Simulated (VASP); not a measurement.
# Ac2TeO2 (P-3m1) in VASP: further runs

The runs below take Ac2TeO2 through single point, with PBEsol.

All numbers are computed with VASP 6.6.1; they aren't measurements. Logs are shortened: lines on timing, memory, paths and dates and some standing lists are left out, and cuts for length are marked.

## 1. The cell of the first run

It takes space group P-3m1 (No. 164, trigonal). The conventional cell has a = 4.247 Å, b = 4.247 Å, c = 7.751 Å, α = 90.00°, β = 90.00°, γ = 120.00°. Ac (site symmetry 3m) has 4 O at 2.47 to 2.54 Å and 3 Te at 3.37 Å within 3.4 Å. O (site symmetry 3m) has 4 Ac at 2.47 to 2.54 Å and 3 O at 3.05 Å within 3.3 Å. Within 4.4 Å of Te (site symmetry -3m) lie 6 Ac at 3.37 Å and 6 O at 3.85 Å and 6 Te at 4.25 Å.

## 2. Single point, PBEsol (24.21 Å³/atom)

File INCAR:

```
SYSTEM = Ac2TeO2
PREC = Accurate
ENCUT = 600
EDIFF = 1E-6
ISMEAR = 0
SIGMA = 0.05
LREAL = .FALSE.
LASPH = .TRUE.
NELM = 200
ALGO = Normal
ISIF = 2
LWAVE = .FALSE.
LCHARG = .TRUE.
GGA = PS
LELF = .TRUE.
LVHAR = .TRUE.
NBANDS = 28
GGA_COMPAT = .FALSE.
LMAXMIX = 6
```

File KPOINTS:

```
regular mesh
0
G
  6 6 4
  0 0 0
```

File POSCAR:

```
Ac2TeO2
1.0
    4.2465189382      0.0000000000      0.0000000000
   -2.1232594691      3.6775932781      0.0000000000
    0.0000000000      0.0000000000      7.7505143739
Ac O Te
2 2 1
Direct
    0.3333333333      0.6666666667      0.2992101394
    0.6666666667      0.3333333333      0.7007898606
    0.3333333333      0.6666666667      0.6172551272
    0.6666666667      0.3333333333      0.3827448728
    0.0000000000      0.0000000000      0.0000000000
```

Potentials or basis: VASP PAW PBE potentials, release 64 (Ac, O, Te).

Command:

```sh
> cat potpaw_PBE.64/Ac/POTCAR potpaw_PBE.64/O/POTCAR potpaw_PBE.64/Te/POTCAR > POTCAR
> mpirun -np 1 vasp_std > vasp.out
```

OUTCAR:

```text
SYSTEM = Ac2TeO2
   PREC = Accurate
   ENCUT = 600
   EDIFF = 1E-6
   ISMEAR = 0
   LREAL = .FALSE.
   LASPH = .TRUE.
   NELM = 200
   ISIF = 2
   GGA = PS

 ion  position               nearest neighbor table
   1  0.333  0.667  0.299-   3 2.47   4 2.54   4 2.54   4 2.54   5 3.37   5 3.37   5 3.37
   2  0.667  0.333  0.701-   4 2.47   3 2.54   3 2.54   3 2.54   5 3.37   5 3.37   5 3.37
   3  0.333  0.667  0.617-   1 2.47   2 2.54   2 2.54   2 2.54
   4  0.667  0.333  0.383-   2 2.47   1 2.54   1 2.54   1 2.54
   5  0.000  0.000  0.000-   1 3.37   2 3.37   1 3.37   2 3.37   2 3.37   1 3.37

  LATTYP: Found a hexagonal cell.
 ALAT       =     4.2465189382
 C/A-ratio  =     1.8251453689

  Lattice vectors:

 A1 = (   4.2465189382,   0.0000000000,   0.0000000000)
 A2 = (  -2.1232594691,   3.6775932781,   0.0000000000)
 A3 = (   0.0000000000,   0.0000000000,   7.7505143739)

Analysis of symmetry for initial positions (statically):
=====================================================================
 Subroutine PRICEL returns:
 Original cell was already a primitive cell.

 Routine SETGRP: Setting up the symmetry group for a
 hexagonal supercell.

 Subroutine GETGRP returns: Found 12 space group operations
 (whereof 12 operations were pure point group operations)
 out of a pool of 24 trial point group operations.

The static configuration has the point symmetry D_3d.

Analysis of symmetry for dynamics (positions and initial velocities):
=====================================================================
 Subroutine PRICEL returns:
 Original cell was already a primitive cell.

 Routine SETGRP: Setting up the symmetry group for a
 hexagonal supercell.

 Subroutine GETGRP returns: Found 12 space group operations
 (whereof 12 operations were pure point group operations)
 out of a pool of 24 trial point group operations.

The dynamic configuration has the point symmetry D_3d.

 Subroutine INISYM returns: Found 12 space group operations
 (whereof 12 operations are pure point group operations),
 and found     1 'primitive' translations

----------------------------------------------------------------------------------------

                                     Primitive cell

  volume of cell :     121.0395

  direct lattice vectors                    reciprocal lattice vectors
     4.246518938  0.000000000  0.000000000     0.235486999  0.135958482  0.000000000
    -2.123259469  3.677593278  0.000000000     0.000000000  0.271916964  0.000000000
     0.000000000  0.000000000  7.750514374     0.000000000  0.000000000  0.129023695

  length of vectors
     4.246518938  4.246518938  7.750514374     0.271916964  0.271916964  0.129023695

  position of ions in fractional coordinates (direct lattice)
     0.333333333  0.666666667  0.299210139
     0.666666667  0.333333333  0.700789861
     0.333333333  0.666666667  0.617255127
     0.666666667  0.333333333  0.382744873
     0.000000000  0.000000000  0.000000000

  ion indices of the primitive-cell ions
   primitive index   ion index
                 1           1
                 2           2
                 3           3
                 4           4
                 5           5

----------------------------------------------------------------------------------------

 KPOINTS: regular mesh

Automatic generation of k-mesh.
 Grid dimensions read from file:
 generate k-points for:    6    6    4

 Generating k-lattice:

  Cartesian coordinates                     Fractional coordinates (reciprocal lattice)
     0.039247833  0.022659747  0.000000000     0.166666667 -0.000000000  0.000000000
     0.000000000  0.045319494  0.000000000     0.000000000  0.166666667  0.000000000
     0.000000000  0.000000000  0.032255924     0.000000000  0.000000000  0.250000000

  Length of vectors
     0.045319494  0.045319494  0.032255924

  Shift w.r.t. Gamma in fractional coordinates (k-lattice)
     0.000000000  0.000000000  0.000000000

 Subroutine IBZKPT returns following result:
 ===========================================

 Found     24 irreducible k-points:

 Following reciprocal coordinates:
            Coordinates               Weight
  0.000000  0.000000  0.000000      1.000000
  0.166667  0.000000  0.000000      6.000000
  0.333333  0.000000  0.000000      6.000000
  0.500000  0.000000  0.000000      3.000000
  0.166667  0.166667  0.000000      6.000000
  0.333333  0.166667  0.000000     12.000000
[... 16 lines left out ...]
  0.333333  0.166667  0.500000     12.000000
  0.333333  0.333333  0.500000      2.000000
   k-points           NKPTS =     24   k-points in BZ     NKDIM =     24   number of bands    NBANDS=     28
   number of dos      NEDOS =    301   number of ions     NIONS =      5
   total plane-waves  NPLWV =  82944
   dimension x,y,z NGX =    36 NGY =   36 NGZ =   64
   dimension x,y,z NGXF=    72 NGYF=   72 NGZF=  128
   ions per type =               2   2   1
   NGX,Y,Z   is equivalent  to a cutoff of  14.09, 14.09, 13.73 a.u.
   NGXF,Y,Z  is equivalent  to a cutoff of  28.19, 28.19, 27.46 a.u.
 SYSTEM =  Ac2TeO2
   PREC   = accura    normal or accurate (medium, high low for compatibility)
   ISTART =      0    job   : 0-new  1-cont  2-samecut
   ICHARG =      2    charge: 1-file 2-atom 10-const
   ISPIN  =      1    spin polarized calculation?
   LNONCOLLINEAR =      F non collinear calculations
   LSORBIT =      F    spin-orbit coupling
   LASPH  =      T    aspherical Exc in radial PAW
   ENCUT  =  600.0 eV  44.10 Ry    6.64 a.u.   8.48  8.48 15.48*2*pi/ulx,y,z
   NELM   =    200;   NELMIN=  2; NELMDL= -5     # of ELM steps
   EDIFF  = 0.1E-05   stopping-criterion for ELM
   LREAL  =      F    real-space projection
   EDIFFG = 0.1E-04   stopping-criterion for IOM
   NSW    =      0    number of steps for IOM
   IBRION =     -1    ionic relax: 0-MD 1-quasi-New 2-CG
   NFREE  =      0    steps in history (QN), initial steepest desc. (CG)
   ISIF   =      2    stress and relaxation
   ISYM   =      2    0-nonsym 1-usesym 2-fastsym
   POTIM  = 0.5000    time-step for ionic-motion
   TEBEG  =    0.0;   TEEND  =   0.0 temperature during run
   PSTRESS=    0.0 pullay stress
   NELECT =      40.0000    total number of electrons
   NUPDOWN=      -1.0000    fix difference up-down
   EMIN   =  10.00;   EMAX   =-10.00  energy-range for DOS
[... 5 lines left out ...]
     AMIX     =   0.40;   BMIX     =  1.00
     AMIX_MAG =   1.60;   BMIX_MAG =  1.00
  volume/ion in A,a.u.               =      24.21       163.36
  Fermi-wavevector in a.u.,A,eV,Ry     =   1.131842  2.138871 17.429959  1.281066
  Thomas-Fermi vector in A             =   2.268542
   LORBIT       =      0    0 simple, 1 ext, 2 COOP (PROOUT), +10 PAW based schemes
   GGA     = PS    functional components
   LHFCALC =     F    Hartree Fock is set to
   AEXX    =    0.0000 exact exchange contribution
   IVDW    =     0    specifies the selected vdW correction
   LEPSILON=     F    determine dielectric tensor
   LRPA    =     F    only Hartree local field effects (RPA)
 non-spin polarized calculation
 Gauss-broadening in eV      SIGMA  =   0.05
  energy-cutoff  :      600.00
  volume of cell :      121.04
 maximum number of plane-waves:      4069
 NGX is ok and might be reduce to    36
   NGX = 17   NGY = 17   NGZ = 31

 number of electron      40.0000000 magnetization

 Free energy of the ion-electron system (eV)
  ---------------------------------------------------
  ext. energy  EPLUGINS =         0.00000000
  ---------------------------------------------------
  free energy    TOTEN  =       -37.43154862 eV

  energy without entropy =      -37.43154862  energy(sigma->0) =      -37.43154862

 E-fermi :   6.1961     XC(G=0): -10.0663

 val. band max:        5.8849495973   @ k =   0.0000   0.0000   0.5000
 cond. band min:       6.9646781811   @ k =   0.0000   0.0000   0.0000
 fundamental gap:      1.0797285838
 Fermi energy:         6.1961080586

 k-point     1 :       0.0000    0.0000    0.0000
  band No.  band energies     occupation
      1     -28.0510      2.00000
      2     -27.9689      2.00000
      3     -12.1725      2.00000
      4     -11.4170      2.00000
      5      -7.8124      2.00000
      6      -7.8124      2.00000
[... 20 lines left out ...]
     27      10.8922      0.00000
     28      11.0694      0.00000

 k-point     2 :       0.1667    0.0000    0.0000
  band No.  band energies     occupation
      1     -28.0354      2.00000
      2     -27.9629      2.00000
      3     -12.2375      2.00000
      4     -11.6391      2.00000
      5      -8.1212      2.00000
      6      -7.8897      2.00000
[... 20 lines left out ...]
     27      10.6937      0.00000
     28      11.1778      0.00000

 k-point     3 :       0.3333    0.0000    0.0000
  band No.  band energies     occupation
      1     -28.0012      2.00000
      2     -27.9536      2.00000
      3     -12.3611      2.00000
      4     -12.0420      2.00000
      5      -8.2227      2.00000
      6      -8.0308      2.00000
[... 20 lines left out ...]
     27      11.2882      0.00000
     28      11.6710      0.00000

 k-point     4 :       0.5000    0.0000    0.0000
  band No.  band energies     occupation
      1     -27.9802      2.00000
      2     -27.9527      2.00000
      3     -12.4032      2.00000
      4     -12.2460      2.00000
      5      -8.0965      2.00000
      6      -8.0809      2.00000
[... 578 lines left out ...]
     27      11.1996      0.00000
     28      11.2731      0.00000

 k-point    23 :       0.3333    0.1667    0.5000
  band No.  band energies     occupation
      1     -27.9797      2.00000
      2     -27.9533      2.00000
      3     -12.4016      2.00000
      4     -12.2335      2.00000
      5      -8.2966      2.00000
      6      -8.0685      2.00000
[... 20 lines left out ...]
     27      11.5958      0.00000
     28      11.7056      0.00000

 k-point    24 :       0.3333    0.3333    0.5000
  band No.  band energies     occupation
      1     -27.9610      2.00000
      2     -27.9610      2.00000
      3     -12.3650      2.00000
      4     -12.3650      2.00000
      5      -8.4689      2.00000
      6      -8.2210      2.00000
[... 20 lines left out ...]
     27      11.4107      0.00000
     28      11.8879      0.00000

------------------------ aborting loop because EDIFF is reached ----------------------------------------

  FORCE on cell =-STRESS in cart. coord.  units (eV):
  Direction    XX          YY          ZZ          XY          YZ          ZX
  --------------------------------------------------------------------------------------
  -------------------------------------------------------------------------------------
  Total       -0.0177031     -0.0177031      0.0433032      0.0000000      0.0000000     -0.0000000
  in kB       -0.2343320     -0.2343320      0.5731966      0.0000000      0.0000000     -0.0000000
  external PRESSURE =       0.0348442 kB  Pullay stress =       0.0000000 kB

 VOLUME and BASIS-vectors are now :
 -----------------------------------------------------------------------------
  energy-cutoff  :      600.00
  volume of cell :      121.04
      direct lattice vectors                 reciprocal lattice vectors
     4.246518938  0.000000000  0.000000000     0.235486999  0.135958482  0.000000000
    -2.123259469  3.677593278  0.000000000     0.000000000  0.271916964  0.000000000
     0.000000000  0.000000000  7.750514374     0.000000000  0.000000000  0.129023695

 POSITION                                       TOTAL-FORCE (eV/Angst)
 -----------------------------------------------------------------------------------
     -0.00000      2.45173      2.31903        -0.000000      0.000000      0.004513
      2.12326      1.22586      5.43148         0.000000     -0.000000     -0.004513
     -0.00000      2.45173      4.78404         0.000000     -0.000000      0.011681
      2.12326      1.22586      2.96647        -0.000000      0.000000     -0.011681
      0.00000      0.00000      0.00000         0.000000      0.000000      0.000000
 -----------------------------------------------------------------------------------
    total drift:                               -0.000000     -0.000000     -0.000000

  FREE ENERGIE OF THE ION-ELECTRON SYSTEM (eV)
  ---------------------------------------------------
  free  energy   TOTEN  =       -37.4315486232 eV

  energy  without entropy=      -37.4315486232  energy(sigma->0) =      -37.43154862
```

Wall time 2.5 min (1 thread of Intel Xeon 6975P-C (Granite Rapids), shared host); peak memory 0.35 GiB.

What came out:

```yaml
Free_energy: -37.4315 eV
Pressure: 0.0 GPa
Largest_force: 0.012 eV/Å
Band_gap_on_the_k_mesh: 1.08 eV (least direct gap 1.19 eV)
```

Forces in eV/Å, atoms in the order of the input:
```
Ac   0.000  0.000  0.005
Ac   0.000  0.000 -0.005
O    0.000  0.000  0.012
O    0.000  0.000 -0.012
Te   0.000  0.000  0.000
```

Caveat: the PAW data sets were made with another functional, which shifts forces and pressure a little; spin-orbit coupling is left out, which moves the levels of the heavy elements.

[end of part 1 of 2]
